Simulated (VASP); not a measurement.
Crystal: Mg3SnO4.

```
Mg Sn O
1.0
     5.32121    0.00000    0.00000
     0.00000    5.32121    0.00000
     0.00000    0.00000    4.49112
Mg Sn O
3 1 4
Direct
  0.00000 0.50000 0.50000
  0.50000 0.00000 0.50000
  0.00000 0.00000 0.50000
  0.00000 0.00000 0.00000
  0.77075 0.77075 0.50000
  0.22925 0.22925 0.50000
  0.22925 0.77075 0.50000
  0.77075 0.22925 0.50000
```

The cell was generated, and may not be a known phase.

| Quantity | Value |
| --- | --- |
| Program | VASP 6.6.1 |
| Task | relaxation of cell and atoms |
| Functional | PBE |
| Potentials or basis | VASP PAW PBE potentials, release 64 (Mg, Sn_d, O) |
| Cutoff | 600 eV |
| k mesh | 2 × 2 × 3 |
| Occupations | gaussian, width 0.15 eV |
| Spin | no spin polarisation |

At the start: pressure 30.8 GPa; volume 15.90 Å³/atom.

Question: Where does the relaxation end?

Answer: Over 11 steps the energy falls by 437.0 meV/atom and the volume is 21.53 Å³/atom (+35.5 %); space group P4/mmm (No. 123, to 0.1 Å) before and after.

Step by step:
| step | energy change (eV) | largest force (eV/Å) | pressure (GPa) | volume (Å³) |
| --- | --- | --- | --- | --- |
| 1 | 0.0000 | 4.1639 | 30.77 | 127.17 |
| 2 | -0.6252 | 2.5505 | -8.54 | 191.76 |
| 3 | -2.8509 | 1.0295 | 2.21 | 155.11 |
| 4 | -2.8568 | 0.9413 | 2.78 | 154.07 |
| 5 | -2.8580 | 0.8862 | 3.13 | 153.44 |
| 6 | -3.3953 | 0.3849 | 0.73 | 164.72 |
| 7 | -3.4889 | 0.1027 | -0.17 | 171.08 |
| 8 | -3.4942 | 0.0210 | -0.39 | 172.92 |
| 9 | -3.4942 | 0.0036 | -0.44 | 173.32 |
| 10 | -3.4958 | 0.0943 | 0.21 | 171.77 |
| 11 | -3.4962 | 0.0626 | 0.00 | 172.26 |

Final structure:
```xyz
8
Lattice="5.7408 0.0000 0.0000 0.0000 5.7408 0.0000 0.0000 0.0000 5.2268" Properties=species:S:1:pos:R:3 pbc="T T T"
Mg    0.0000    2.8704    2.6134
Mg    2.8704    0.0000    2.6134
Mg    0.0000    0.0000    2.6134
Sn    0.0000    0.0000    0.0000
O     4.3782    4.3782    2.6134
O     1.3626    1.3626    2.6134
O     1.3626    4.3782    2.6134
O     4.3782    1.3626    2.6134
```

Caveat: the k points lie up to 0.55 Å⁻¹ apart in the final cell; the volume moved by over 15 % at a fixed basis, so the end points are rough; the relaxation stopped at a loose force limit of 0.08 eV/Å, so its end isn't a converged minimum.

Cost: the PBE cell relaxation behind this (8 atoms in its input) took 8.7 min of wall time on one MPI rank of Intel Xeon 8481C. Command: `mpirun -np 1 vasp_std > vasp.out`. The host was shared with other jobs, which can slow a run.
